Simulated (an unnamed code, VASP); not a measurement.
## Two plane-wave programs on SiO2

```
Si O
1.0
     4.45465   -2.57177    0.00010
     4.45465    2.57177    0.00010
     0.00012    0.00000    5.78271
Si O
3 6
Cartesian
  2.1215 -1.2242 0.9638
  4.4547 -0.1218 2.8915
  6.7879 -1.2242 4.8191
  3.7502 0.8474 4.0816
  5.5962 -1.0989 3.6289
  3.3132 -1.0989 2.1540
  1.8461 0.2532 0.2268
  5.1593 0.8474 1.7013
  7.0633 0.2532 5.5561
```

Change from the starting cell: strain +0.025 along x and y, +0.050 along z, atoms carried along.

Alike in both runs: task single point; functional PBE; k mesh 6 × 6 × 4; occupations gaussian, width 0.05 eV; no spin polarisation.

|  | VASP | unnamed code |
| --- | --- | --- |
| version | VASP 6.6.1 | unnamed code |
| potentials or method | VASP PAW PBE potentials, release 64 (Si, O), cutoff 600 eV | scalar-relativistic, plane waves, PAW |
| valence electrons in the cell | 48 | 48 |

|  | VASP | unnamed code | unnamed code less VASP |
| --- | --- | --- | --- |
| gap on the k mesh at the Fermi level (eV) | 4.86 | 4.86 | +0.008 |
| least direct gap on the mesh (eV) | 5.13 | 5.14 | +0.005 |
| pressure (GPa) | -14.5 | -14.3 | +0.20 |
| traceless stress, the component that is largest in VASP (GPa) | -1.94 | -1.95 | -0.010 |
| rms of the force components (eV/Å) | 0.389 | 0.384 | -0.0055 |

Atom by atom the forces differ by 0.006 eV/Å (rms over components).

How long it took:

- unnamed code: 9.5 s of wall time on 2 threads of an Arm Neoverse V1, started by `dft run input.yaml --threads 2 --pin off --max-ram 5120MiB --backend cpu --events-out ev --progress --plain --runs-dir out`.

Each time is that of a single run on a host shared with other jobs, which can slow it. A time includes anything else that the run computed. The unnamed code was a development build. These times show the scale of the cost.
